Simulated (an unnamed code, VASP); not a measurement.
One calculation of Si5Sn, two programs

```xyz
6
Lattice="3.5652 0.0000 0.0000 -1.7826 3.0876 0.0000 0.0000 0.0000 10.1768" Properties=species:S:1:pos:R:3 pbc="T T T"
Si    0.0000    2.0584    6.7063
Si    0.0000    2.0584    3.4705
Si    1.7826    1.0292    7.9965
Si    1.7826    1.0292    2.1803
Si    1.7826    1.0292    5.0884
Sn    0.0000    2.0584    0.0000
```

Alike in both runs: functional PBE; k mesh 12 × 12 × 4; occupations gaussian, width 0.1 eV; no spin polarisation.

The unnamed code relaxed the structure, and its values are those at the end. VASP's run is a single point on that final structure, the one shown.

|  | VASP | unnamed code |
| --- | --- | --- |
| version | VASP 6.6.1 | unnamed code |
| potentials or method | VASP PAW PBE potentials, release 64 (Si, Sn_d) | scalar-relativistic, plane waves, PAW |
| plane-wave cutoff (eV) | 520 | 420 |
| valence electrons in the cell | 34 | 34 |

```tsv
	VASP	unnamed code	unnamed code less VASP
gap on the k mesh at the Fermi level (eV)	none	none	-
pressure (GPa)	0.0	0.0	+0.05
```

A gap of «none» marks a metal or a gap that the smearing closes.

Time and hardware:

|  | unnamed code | VASP |
| --- | --- | --- |
| wall time | 5.3 min | not given |
| run on | 1 thread | 1 core |
| processor | Intel Xeon Platinum 8259CL (Skylake/Cascade Lake) | AMD EPYC 9R45 (Zen 5) |
| launch command | `dft run input.yaml --threads 1 --pin off --max-ram 2560MiB --backend cpu --events-out ev --progress --plain --runs-dir out` | `mpirun -np 1 vasp_std > vasp.out` |

Each time is that of a single run on a host shared with other jobs, which can slow it. The unnamed code's time covers its whole relaxation, of 14 steps. The unnamed code was a development build.
